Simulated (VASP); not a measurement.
# Zn3O (Pm-3n) in VASP: notebook

Runs on Zn3O. Level: PBE. Tasks: relaxation of cell and atoms, single point.

All numbers are computed with VASP 6.6.1; they aren't measurements. Logs are shortened: lines on timing, memory, paths and dates and some standing lists are left out, and cuts for length are marked.

## (1) The cell of the first run

The structure is cubic, space group Pm-3n (No. 223). The conventional cell has a = 4.690 Å, b = 4.690 Å, c = 4.690 Å, α = 90.00°, β = 90.00°, γ = 90.00°. Within 3.1 Å of Zn (site symmetry -4m2) lie 10 Zn at 2.34 to 2.87 Å and 4 O at 2.62 Å. O (site symmetry m-3) has 12 Zn at 2.62 Å within 3.5 Å.

## (2) Relaxation of cell and atoms, PBE

INCAR reads:

```
PREC = Accurate ; ENCUT = 600
EDIFF = 1E-7 ; ISMEAR = 0
SIGMA = 0.1 ; LREAL = F
LASPH = T ; NELM = 120
ALGO = Normal ; ISIF = 3
LWAVE = F ; LCHARG = F
GGA = PE ; IBRION = 2
NSW = 90 ; EDIFFG = -0.04
GGA_COMPAT = F ; NELMIN = 4
```

KPOINTS reads:

```
regular mesh
0
Gamma
  4 4 4
```

POSCAR reads:

```
Zn3O
1.0
    4.6899083521      0.0000000000      0.0000000000
    0.0000000000      4.6899083521      0.0000000000
    0.0000000000      0.0000000000      4.6899083521
Zn O
6 2
Direct
    0.0000000000      0.5000000000      0.2500000000
    0.0000000000      0.5000000000      0.7500000000
    0.2500000000      0.0000000000      0.5000000000
    0.7500000000      0.0000000000      0.5000000000
    0.5000000000      0.7500000000      0.0000000000
    0.5000000000      0.2500000000      0.0000000000
    0.0000000000      0.0000000000      0.0000000000
    0.5000000000      0.5000000000      0.5000000000
```

Potentials or basis: VASP PAW PBE potentials, release 64 (Zn, O).

Started as:

```sh
$ cat potpaw_PBE.64/Zn/POTCAR potpaw_PBE.64/O/POTCAR > POTCAR
$ mpirun -np 1 vasp_std > vasp.out
```

OUTCAR:

```text
PREC = Accurate
   ENCUT = 600
   EDIFF = 1E-7
   ISMEAR = 0
   LREAL = F
   LASPH = T
   NELM = 120
   ISIF = 3
   GGA = PE
   IBRION = 2
   NSW = 90
   EDIFFG = -0.04
   NELMIN = 4

 ion  position               nearest neighbor table
   1  0.000  0.500  0.250-   2 2.34   2 2.34   4 2.87   5 2.87   6 2.87   3 2.87   3 2.87   4 2.87
                             5 2.87   6 2.87
   2  0.000  0.500  0.750-   1 2.34   1 2.34   4 2.87   5 2.87   6 2.87   3 2.87   3 2.87   4 2.87
                             5 2.87   6 2.87
   3  0.250  0.000  0.500-   4 2.34   4 2.34   1 2.87   5 2.87   6 2.87   5 2.87   6 2.87   1 2.87
                             2 2.87   2 2.87
   4  0.750  0.000  0.500-   3 2.34   3 2.34   1 2.87   5 2.87   6 2.87   5 2.87   6 2.87   1 2.87
                             2 2.87   2 2.87
   5  0.500  0.750  0.000-   6 2.34   6 2.34   3 2.87   4 2.87   1 2.87   3 2.87   4 2.87   2 2.87
                             1 2.87   2 2.87
   6  0.500  0.250  0.000-   5 2.34   5 2.34   3 2.87   4 2.87   1 2.87   3 2.87   4 2.87   2 2.87
                             1 2.87   2 2.87
   7  0.000  0.000  0.000-
   8  0.500  0.500  0.500-

  LATTYP: Found a simple cubic cell.
 ALAT       =     4.6899083521

  Lattice vectors:

 A1 = (   4.6899083521,   0.0000000000,   0.0000000000)
 A2 = (   0.0000000000,   4.6899083521,   0.0000000000)
 A3 = (   0.0000000000,   0.0000000000,   4.6899083521)

Analysis of symmetry for initial positions (statically):
=====================================================================
 Subroutine PRICEL returns:
 Original cell was already a primitive cell.

 Routine SETGRP: Setting up the symmetry group for a
 simple cubic supercell.

 Subroutine GETGRP returns: Found 48 space group operations
 (whereof 24 operations were pure point group operations)
 out of a pool of 48 trial point group operations.

The static configuration has the point symmetry T_h .
 The point group associated with its full space group is O_h .

Analysis of symmetry for dynamics (positions and initial velocities):
=====================================================================
 Subroutine PRICEL returns:
 Original cell was already a primitive cell.

 Routine SETGRP: Setting up the symmetry group for a
 simple cubic supercell.

 Subroutine GETGRP returns: Found 48 space group operations
 (whereof 24 operations were pure point group operations)
 out of a pool of 48 trial point group operations.

The dynamic configuration has the point symmetry T_h .
 The point group associated with its full space group is O_h .

 Subroutine INISYM returns: Found 48 space group operations
 (whereof 24 operations are pure point group operations),
 and found     1 'primitive' translations

----------------------------------------------------------------------------------------

                                     Primitive cell

  volume of cell :     103.1557

  direct lattice vectors                    reciprocal lattice vectors
     4.689908352  0.000000000  0.000000000     0.213223783  0.000000000  0.000000000
     0.000000000  4.689908352  0.000000000     0.000000000  0.213223783  0.000000000
     0.000000000  0.000000000  4.689908352     0.000000000  0.000000000  0.213223783

  length of vectors
     4.689908352  4.689908352  4.689908352     0.213223783  0.213223783  0.213223783

  position of ions in fractional coordinates (direct lattice)
     0.000000000  0.500000000  0.250000000
     0.000000000  0.500000000  0.750000000
     0.250000000  0.000000000  0.500000000
     0.750000000  0.000000000  0.500000000
     0.500000000  0.750000000  0.000000000
     0.500000000  0.250000000  0.000000000
     0.000000000  0.000000000  0.000000000
     0.500000000  0.500000000  0.500000000

  ion indices of the primitive-cell ions
   primitive index   ion index
                 1           1
                 2           2
                 3           3
                 4           4
                 5           5
                 6           6
                 7           7
                 8           8

----------------------------------------------------------------------------------------

 KPOINTS: regular mesh

Automatic generation of k-mesh.
 Grid dimensions read from file:
 generate k-points for:    4    4    4

 Generating k-lattice:

  Cartesian coordinates                     Fractional coordinates (reciprocal lattice)
     0.053305946  0.000000000  0.000000000     0.250000000  0.000000000  0.000000000
     0.000000000  0.053305946  0.000000000     0.000000000  0.250000000  0.000000000
     0.000000000  0.000000000  0.053305946     0.000000000  0.000000000  0.250000000

  Length of vectors
     0.053305946  0.053305946  0.053305946

  Shift w.r.t. Gamma in fractional coordinates (k-lattice)
     0.000000000  0.000000000  0.000000000

 Subroutine IBZKPT returns following result:
 ===========================================

 Found     10 irreducible k-points:

 Following reciprocal coordinates:
            Coordinates               Weight
  0.000000  0.000000  0.000000      1.000000
  0.250000  0.000000  0.000000      6.000000
  0.500000  0.000000  0.000000      3.000000
  0.250000  0.250000  0.000000     12.000000
  0.500000  0.250000  0.000000     12.000000
  0.500000  0.500000  0.000000      3.000000
  0.250000  0.250000  0.250000      8.000000
  0.500000  0.250000  0.250000     12.000000
  0.500000  0.500000  0.250000      6.000000
  0.500000  0.500000  0.500000      1.000000
   k-points           NKPTS =     10   k-points in BZ     NKDIM =     10   number of bands    NBANDS=     50
   number of dos      NEDOS =    301   number of ions     NIONS =      8
   total plane-waves  NPLWV =  64000
   dimension x,y,z NGX =    40 NGY =   40 NGZ =   40
   dimension x,y,z NGXF=    80 NGYF=   80 NGZF=   80
   ions per type =               6   2
   NGX,Y,Z   is equivalent  to a cutoff of  14.18, 14.18, 14.18 a.u.
   NGXF,Y,Z  is equivalent  to a cutoff of  28.36, 28.36, 28.36 a.u.
 SYSTEM =  unknown system
   PREC   = accura    normal or accurate (medium, high low for compatibility)
   ISTART =      0    job   : 0-new  1-cont  2-samecut
   ICHARG =      2    charge: 1-file 2-atom 10-const
   ISPIN  =      1    spin polarized calculation?
   LNONCOLLINEAR =      F non collinear calculations
   LSORBIT =      F    spin-orbit coupling
   LASPH  =      T    aspherical Exc in radial PAW
   ENCUT  =  600.0 eV  44.10 Ry    6.64 a.u.   9.37  9.37  9.37*2*pi/ulx,y,z
   NELM   =    120;   NELMIN=  4; NELMDL= -5     # of ELM steps
   EDIFF  = 0.1E-06   stopping-criterion for ELM
   LREAL  =      F    real-space projection
   EDIFFG = -.4E-01   stopping-criterion for IOM
   NSW    =     90    number of steps for IOM
   IBRION =      2    ionic relax: 0-MD 1-quasi-New 2-CG
   NFREE  =      1    steps in history (QN), initial steepest desc. (CG)
   ISIF   =      3    stress and relaxation
   ISYM   =      2    0-nonsym 1-usesym 2-fastsym
   POTIM  = 0.5000    time-step for ionic-motion
   TEBEG  =    0.0;   TEEND  =   0.0 temperature during run
   PSTRESS=    0.0 pullay stress
   NELECT =      84.0000    total number of electrons
   NUPDOWN=      -1.0000    fix difference up-down
   EMIN   =  10.00;   EMAX   =-10.00  energy-range for DOS
   EFERMI =   0.00;   METHOD = LEGACY
   ISMEAR =     0;   SIGMA  =   0.10  broadening in eV -4-tet -1-fermi 0-gaus
   EFERMI_NEDOS =   21; number of points for ismear=-14 and -15
   IALGO  =     38    algorithm
   IMIX   =      4    mixing-type and parameters
     AMIX     =   0.40;   BMIX     =  1.00
     AMIX_MAG =   1.60;   BMIX_MAG =  1.00
  volume/ion in A,a.u.               =      12.89        87.02
  Fermi-wavevector in a.u.,A,eV,Ry     =   1.528752  2.888921 31.797921  2.337081
  Thomas-Fermi vector in A             =   2.636467
   LORBIT       =      0    0 simple, 1 ext, 2 COOP (PROOUT), +10 PAW based schemes
   GGA     = PE    functional components
   LHFCALC =     F    Hartree Fock is set to
   AEXX    =    0.0000 exact exchange contribution
   IVDW    =     0    specifies the selected vdW correction
   LEPSILON=     F    determine dielectric tensor
   LRPA    =     F    only Hartree local field effects (RPA)
 conjugate gradient relaxation of ions
 non-spin polarized calculation
 Gauss-broadening in eV      SIGMA  =   0.10
  energy-cutoff  :      600.00
  volume of cell :      103.16
 maximum number of plane-waves:      3468
 NGX is ok and might be reduce to    40

--------------------------------------- Ionic step        1  -------------------------------------------

 number of electron      84.0000113 magnetization

 Free energy of the ion-electron system (eV)
  ---------------------------------------------------
  ext. energy  EPLUGINS =         0.00000000
  ---------------------------------------------------
  free energy    TOTEN  =       -15.72857795 eV

  energy without entropy =      -15.70859238  energy(sigma->0) =      -15.71858516

------------------------ aborting loop because EDIFF is reached ----------------------------------------

  FORCE on cell =-STRESS in cart. coord.  units (eV):
  Direction    XX          YY          ZZ          XY          YZ          ZX
  --------------------------------------------------------------------------------------
  -------------------------------------------------------------------------------------
  Total        3.9781142      3.9781142      3.9781142     -0.0000000     -0.0000000      0.0000000
  in kB       61.7866666     61.7866666     61.7866666     -0.0000000     -0.0000000      0.0000000
  external PRESSURE =      61.7866666 kB  Pullay stress =       0.0000000 kB

 VOLUME and BASIS-vectors are now :
 -----------------------------------------------------------------------------
  energy-cutoff  :      600.00
  volume of cell :      103.16
      direct lattice vectors                 reciprocal lattice vectors
     4.689908352  0.000000000  0.000000000     0.213223783  0.000000000  0.000000000
     0.000000000  4.689908352  0.000000000     0.000000000  0.213223783  0.000000000
     0.000000000  0.000000000  4.689908352     0.000000000  0.000000000  0.213223783
[... 43 lines left out ...]
 POSITION                                       TOTAL-FORCE (eV/Angst)
 -----------------------------------------------------------------------------------
      4.80242      2.40121      1.20060         0.000000      0.000000      0.000000
     -0.00000      2.40121      3.60181        -0.000000      0.000000     -0.000000
      1.20060      4.80242      2.40121        -0.000000     -0.000000     -0.000000
      3.60181      4.80242      2.40121         0.000000      0.000000     -0.000000
      2.40121      3.60181      4.80242        -0.000000     -0.000000     -0.000000
      2.40121      1.20060      4.80242         0.000000      0.000000     -0.000000
     -0.00000     -0.00000      4.80242         0.000000      0.000000      0.000000
      2.40121      2.40121      2.40121         0.000000      0.000000      0.000000
 -----------------------------------------------------------------------------------
    total drift:                               -0.000000     -0.000000     -0.000000

  FREE ENERGIE OF THE ION-ELECTRON SYSTEM (eV)
  ---------------------------------------------------
  free  energy   TOTEN  =       -15.8489497507 eV

  energy  without entropy=      -15.8281226995  energy(sigma->0) =      -15.83853623

--------------------------------------- Ionic step        3  -------------------------------------------

 number of electron      83.9999932 magnetization

 Free energy of the ion-electron system (eV)
  ---------------------------------------------------
  ext. energy  EPLUGINS =         0.00000000
  ---------------------------------------------------
  free energy    TOTEN  =       -15.85059173 eV

  energy without entropy =      -15.82989987  energy(sigma->0) =      -15.84024580

 E-fermi :   2.6888     XC(G=0): -11.3962

 val. band max:        2.5931969510   @ k =   0.5000   0.5000   0.0000
 cond. band min:       2.7351731935   @ k =   0.2500   0.2500   0.0000
 fundamental gap:      0.1419762425
 Fermi energy:         2.6888330670

 k-point     1 :       0.0000    0.0000    0.0000
  band No.  band energies     occupation
      1     -14.7091      2.00000
      2     -14.4635      2.00000
      3      -5.8659      2.00000
      4      -5.6568      2.00000
      5      -5.6568      2.00000
      6      -5.3224      2.00000
[... 541 lines left out ...]
 POSITION                                       TOTAL-FORCE (eV/Angst)
 -----------------------------------------------------------------------------------
     -0.00000      2.39482      1.19741         0.000000     -0.000000      0.000000
     -0.00000      2.39482      3.59223        -0.000000      0.000000     -0.000000
      1.19741      0.00000      2.39482        -0.000000      0.000000      0.000000
      3.59223      0.00000      2.39482         0.000000     -0.000000     -0.000000
      2.39482      3.59223      0.00000         0.000000     -0.000000      0.000000
      2.39482      1.19741      0.00000         0.000000      0.000000     -0.000000
      0.00000      0.00000      0.00000        -0.000000      0.000000      0.000000
      2.39482      2.39482      2.39482        -0.000000      0.000000      0.000000
 -----------------------------------------------------------------------------------
    total drift:                               -0.000000     -0.000000      0.000000

  FREE ENERGIE OF THE ION-ELECTRON SYSTEM (eV)
  ---------------------------------------------------
  free  energy   TOTEN  =       -15.8505917294 eV

  energy  without entropy=      -15.8298998654  energy(sigma->0) =      -15.84024580

 reached required accuracy - stopping structural energy minimisation
```

Run time: 4.8 min. Hardware: 1 thread of Oxide Virtual Turin-like, shared host; peak memory 0.23 GiB.

What came out:

| Quantity | Value |
| --- | --- |
| Free energy | -15.8506 eV |
| Relaxed volume | 13.73 Å³/atom |
| Relaxed cell | a = 4.790 Å, b = 4.790 Å, c = 4.790 Å, α = 90.00°, β = 90.00°, γ = 90.00° |
| Space group after relaxing (to 0.1 Å) | Pm-3n (No. 223) |
| Energy gained by relaxing | 15.3 meV/atom |
| Ionic steps | 3 |
| Pressure after relaxing | 0.0 GPa |
| Band gap on the k mesh | zero (bands 42 and 43 overlap by 2.12 eV) |

Step by step:
```tsv
step	energy change (eV)	largest force (eV/Å)	pressure (GPa)	volume (Å³)
1	0.0000	0.0000	6.18	103.16
2	-0.1204	0.0000	-0.64	110.76
3	-0.1220	0.0000	0.01	109.88
```

Final structure:
```cif
data_structure
_symmetry_space_group_name_H-M 'P 1'
_symmetry_Int_Tables_number 1
_cell_length_a 4.7896
_cell_length_b 4.7896
_cell_length_c 4.7896
_cell_angle_alpha 90.000
_cell_angle_beta 90.000
_cell_angle_gamma 90.000
_cell_volume 109.88
loop_
_atom_site_label
_atom_site_type_symbol
_atom_site_fract_x
_atom_site_fract_y
_atom_site_fract_z
_atom_site_occupancy
Zn1 Zn 0.00000 0.50000 0.25000 1
Zn2 Zn 0.00000 0.50000 0.75000 1
Zn3 Zn 0.25000 0.00000 0.50000 1
Zn4 Zn 0.75000 0.00000 0.50000 1
Zn5 Zn 0.50000 0.75000 0.00000 1
Zn6 Zn 0.50000 0.25000 0.00000 1
O1 O 0.00000 0.00000 0.00000 1
O2 O 0.50000 0.50000 0.50000 1
```

## (3) Single point, PBE, collinear spin, ferromagnetic start

INCAR reads:

```
SYSTEM = Zn3O
  ALGO = Normal
  EDIFF = 1E-6
  ENCUT = 600
  GGA = PE
  GGA_COMPAT = .FALSE.
  ISIF = 2
  ISMEAR = 0
  ISPIN = 2
  LASPH = .TRUE.
  LCHARG = .TRUE.
  LELF = .TRUE.
  LORBIT = 11
  LREAL = .FALSE.
  LVHAR = .TRUE.
  LWAVE = .FALSE.
  MAGMOM = 0 0 0 0 0 0 1 1
  NBANDS = 56
  NELM = 200
  PREC = Accurate
  SIGMA = 0.1
```

KPOINTS reads:

```
k-points
0
G
  4 4 4
  0 0 0
```

POSCAR is that of step 2.

Potentials or basis: VASP PAW PBE potentials, release 64 (Zn, O).

Started as:

```sh
$ cat potpaw_PBE.64/Zn/POTCAR potpaw_PBE.64/O/POTCAR > POTCAR
$ mpirun -np 1 vasp_std > vasp.out
```

It took 2.5 min on 1 thread of Oxide Virtual Turin-like, shared host; peak memory 0.3 GiB.

It converged, with:

| Property | Result |
| --- | --- |
| Free energy | -15.7286 eV |
| Pressure | 6.1 GPa |
| Band gap on the k mesh | zero (filled and empty bands overlap) |
| Net moment | 0.00 μB per cell |
| Valence electrons inside the program's atomic spheres | Zn 10.76; O 4.81 |

Levels at points of the mesh, in eV from the Fermi level:
Spin up:
```csv
k point,band 39,band 40,band 41,band 42,band 43,band 44,band 45,band 46
"(0.00, 0.00, 0.00)",-2.77,-2.77,-2.77,1.99,1.99,1.99,2.73,2.73
"(0.50, 0.00, 0.00)",-2.00,-2.00,-1.51,-1.51,1.57,1.57,2.56,2.56
"(0.50, 0.50, 0.00)",-3.48,-3.04,-0.29,-0.11,0.87,1.45,2.21,2.32
"(0.50, 0.50, 0.50)",-0.21,-0.21,-0.21,-0.21,-0.21,-0.21,1.04,1.04
```
Spin down:
```
           k point  band 38  band 39  band 40  band 41  band 42  band 43  band 44  band 45  band 46  band 47
(0.00, 0.00, 0.00)    -3.16    -2.77    -2.77    -2.77     1.99     1.99     1.99     2.73     2.73     3.59
(0.50, 0.00, 0.00)    -3.41    -2.00    -2.00    -1.51    -1.51     1.57     1.57     2.56     2.56     2.60
(0.50, 0.50, 0.00)    -3.48    -3.48    -3.04    -0.29    -0.11     0.87     1.45     2.21     2.32     4.41
(0.50, 0.50, 0.50)    -5.57    -0.21    -0.21    -0.21    -0.21    -0.21    -0.21     1.04     1.04     9.17
```

Caveat: the cell stands under pressure.

The gap in the log of VASP goes by the Fermi energy; the results here count the filled bands.